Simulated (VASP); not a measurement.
Write the native input for VASP 6.6.1 that does the following.

- Task: single point
- Functional: PBE
- Potentials or basis: VASP PAW PBE potentials, release 64 (Ca_sv, Dy_3), 4f in core
- Cutoff: 500 eV
- k mesh: 8 × 8 × 4
- Occupations: gaussian, width 0.1 eV
- Spin: no spin polarisation
- Dipole correction: no
- Further INCAR settings: ALGO = Normal; EDIFF = 1e-06; NBANDS = 32

The structure of Ca4Dy lies in POSCAR:

```
Ca4Dy
1.0
    4.7133375359      0.0000000000      0.0000000000
    0.0000000000      4.7133375359      0.0000000000
    0.0000000000      0.0000000000      9.2012916191
Ca Dy
4 1
Direct
    0.0000000000      0.5000000000      0.5000000000
    0.5000000000      0.0000000000      0.5000000000
    0.0000000000      0.0000000000      0.1885804800
    0.0000000000      0.0000000000      0.8114195200
    0.5000000000      0.5000000000      0.0000000000
```

These files were run (other wordings do the same):

INCAR

```
SYSTEM = Ca4Dy
PREC = Accurate
ENCUT = 500
EDIFF = 1E-6
ISMEAR = 0
SIGMA = 0.1
LREAL = .False.
LASPH = .True.
NELM = 200
ALGO = Normal
ISIF = 2
LWAVE = .False.
LCHARG = .True.
GGA = PE
LELF = .True.
LVHAR = .True.
NBANDS = 32
GGA_COMPAT = .False.
LMAXMIX = 6
```

KPOINTS

```
regular mesh
0
Gamma
  8 8 4
  0 0 0
```

Potentials or basis: VASP PAW PBE potentials, release 64 (Ca_sv, Dy_3), 4f in core.

The run is started by

```bash
$ cat potpaw_PBE.64/Ca_sv/POTCAR potpaw_PBE.64/Dy_3/POTCAR > POTCAR
$ mpirun -np 1 vasp_std > vasp.out
```

It gave:

* Pressure: 0.0 GPa
* Largest force: 0.005 eV/Å
* Band gap on the k mesh: zero (an odd number of electrons rules out a gap without spin polarisation)

Caveat: spin-orbit coupling is left out, which moves the levels of the heavy elements; the 4f electrons are frozen in the core, so they carry no moment and show no levels.

Wall time 3 min on 1 thread of AMD EPYC 9R45 96-Core Processor (Zen 5), on a shared host, peak memory 0.4 GiB.
